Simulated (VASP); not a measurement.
Ga: single point with PBE

The system is Ga.

```
CELL_PARAMETERS angstrom
-1.36767 1.41225 2.22900
1.41225 -1.36767 2.22900
1.39575 1.39575 -2.20092
ATOMIC_POSITIONS crystal
Ga 0.00000 0.00000 0.00000
```

This cell differs from its parent crystal: equal xy, yz and zx shear strains of +2 %.

| Item | Value |
| --- | --- |
| Program | VASP 6.6.1 |
| Task | single point |
| Functional | PBE |
| Potentials or basis | VASP PAW PBE potentials, release 64 (Ga_d) |
| Cutoff | 520 eV |
| k mesh | 14 × 14 × 16 |
| Occupations | fermi-dirac, width 0.05 eV |
| Spin | no spin polarisation |

| Quantity | Value |
| --- | --- |
| Pressure | 4.4 GPa |
| Band gap on the k mesh | zero (an odd number of electrons rules out a gap without spin polarisation) |

Stress tensor (GPa, compression positive):
```
 4.63 -0.04 -0.25
-0.04  4.63 -0.25
-0.25 -0.25  3.85
```

Levels at points of the mesh, in eV from the Fermi level:
| k point | band 2 | band 3 | band 4 | band 5 | band 6 | band 7 | band 8 | band 9 | band 10 | band 11 |
| --- | --- | --- | --- | --- | --- | --- | --- | --- | --- | --- |
| (0.00, 0.00, 0.00) | -14.95 | -14.94 | -14.91 | -14.78 | -11.61 | 12.69 | 12.93 | 13.45 | 16.23 | 16.49 |
| (0.50, 0.00, 0.00) | -15.03 | -14.93 | -14.75 | -14.70 | -5.14 | -4.36 | 9.09 | 12.09 | 13.21 | 15.74 |
| (0.50, 0.50, 0.00) | -15.13 | -14.74 | -14.74 | -14.63 | -2.12 | -1.12 | 3.80 | 5.04 | 7.60 | 8.51 |
| (0.00, 0.00, 0.50) | -15.13 | -14.76 | -14.73 | -14.63 | -2.42 | -1.55 | 4.31 | 5.28 | 8.39 | 8.46 |
| (0.50, 0.00, 0.50) | -15.05 | -14.92 | -14.74 | -14.70 | -4.80 | -4.24 | 8.44 | 11.70 | 12.51 | 15.66 |
| (0.50, 0.50, 0.50) | -15.14 | -14.72 | -14.70 | -14.70 | -3.83 | -3.69 | 6.50 | 6.64 | 9.80 | 10.64 |

Run time: 58 s on 1 thread of Intel(R) Xeon(R) Platinum 8488C (Sapphire Rapids), on a shared host, peak memory 0.28 GiB.

Caveat: the cell differs from its parent crystal (equal xy, yz and zx shear strains of +2 %); the cell stands under pressure.
